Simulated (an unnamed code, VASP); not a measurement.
**One calculation of InSb3, two programs**

Contents of POSCAR:

```
InSb3
1.0
    4.8063670000      0.0000000000      0.0000000000
    0.0000000000      4.8063670000      0.0000000000
    0.0000000000      0.0000000000      4.8063670000
Sb In
3 1
Direct
    0.5000000000      0.5000000000      0.0000000000
    0.0000000000      0.5000000000      0.5000000000
    0.5000000000      0.0000000000      0.5000000000
    0.0000000000      0.0000000000      0.0000000000
```

File INCAR.step1:

```
ALGO = Normal ; EDIFF = 1E-5
ENCUT = 400 ; GGA = PE
GGA_COMPAT = False ; ISIF = 2
ISMEAR = -1 ; LASPH = True
LCHARG = False ; LREAL = False
LWAVE = True ; NBANDS = 22
NELM = 120 ; PREC = Accurate
SIGMA = 0.05
```

File INCAR.step2:

```
ALGO = Normal ; EDIFF = 1E-6
ENCUT = 400 ; GGA = PE
GGA_COMPAT = False ; HFSCREEN = 0.2079
ISIF = 2 ; ISMEAR = -1
ISTART = 1 ; LASPH = True
LCHARG = False ; LHFCALC = True
LREAL = False ; LWAVE = False
NBANDS = 22 ; NELM = 120
PREC = Accurate ; PRECFOCK = Normal
SIGMA = 0.05
```

Contents of KPOINTS:

```
k-points
0
Gamma
  4 4 4
```

File input:

```
crystal:
  lattice:
    - [4.806367, 0.0, 0.0]
    - [0.0, 4.806367, 0.0]
    - [0.0, 0.0, 4.806367]
  atoms:
    - { symbol: Sb, position: [0.5, 0.5, 0.0] }
    - { symbol: Sb, position: [0.0, 0.5, 0.5] }
    - { symbol: Sb, position: [0.5, 0.0, 0.5] }
    - { symbol: In, position: [0.0, 0.0, 0.0] }
hamiltonian:
  xc: hse06
  pseudopotentials: { kind: paw }
kpoints:
  mp_grid: { grid: [4, 4, 4] }
  band_path:
    path:
      - [[0.0, 0.0, 0.0], [0.0, 0.5, 0.0], [0.5, 0.5, 0.0], [0.0, 0.0, 0.0], [0.5, 0.5, 0.5], [0.0, 0.5, 0.0]]
      - [[0.5, 0.5, 0.0], [0.5, 0.5, 0.5]]
    npoints: 4
scf:
  occupations: { method: fermi_dirac, width: 0.05 }
  n_extra_bands: 10
output:
  forces: true
  stress: true
  eigenvalues: true
  fatbands: false
  write_density: true
  write_potential: true
  elf: true
  volumetric_format: npy
```

Alike in both runs: functional HSE06; k mesh 4 × 4 × 4; occupations fermi-dirac, width 0.05 eV; no spin polarisation.

|  | VASP | unnamed code |
| --- | --- | --- |
| version | VASP 6.6.1 | unnamed code |
| potentials or method | VASP PAW PBE potentials, release 64 (Sb, In_d) | unnamed-code PAW |
| plane-wave cutoff (eV) | 400 | 420 |
| valence electrons in the cell | 28 | 58 |
| task | single point | band structure |

The unnamed code gave:

* gap on the k mesh at the Fermi level (eV): none
* pressure (GPa): -1.1

Q: Which values does VASP return?

A: gap on the k mesh at the Fermi level (eV): none; pressure (GPa): -1.8.

A gap of «none» marks a metal or a gap that the smearing closes. VASP's potentials hold 28 valence electrons a cell and the unnamed code's 58, so a difference there can come from the potentials and not from the codes.

Neither program's run includes spin-orbit coupling.

Cost of the runs:

|  | VASP | unnamed code |
| --- | --- | --- |
| wall time | not given | 62 s |
| run on | 1 core | 2 threads |
| processor | Intel Xeon Platinum 8488C (Sapphire Rapids) | AMD EPYC 7R13 (Zen 3) |
| GPUs | none | 1 NVIDIA H100 GPU |
| launch command | `mpirun -np 1 vasp_std > vasp.out` | not recorded |

Each run was timed once on a host shared with other jobs, which can slow it. A run may also have computed things that aren't shown. The unnamed code was a development build. These times show the scale of the cost.
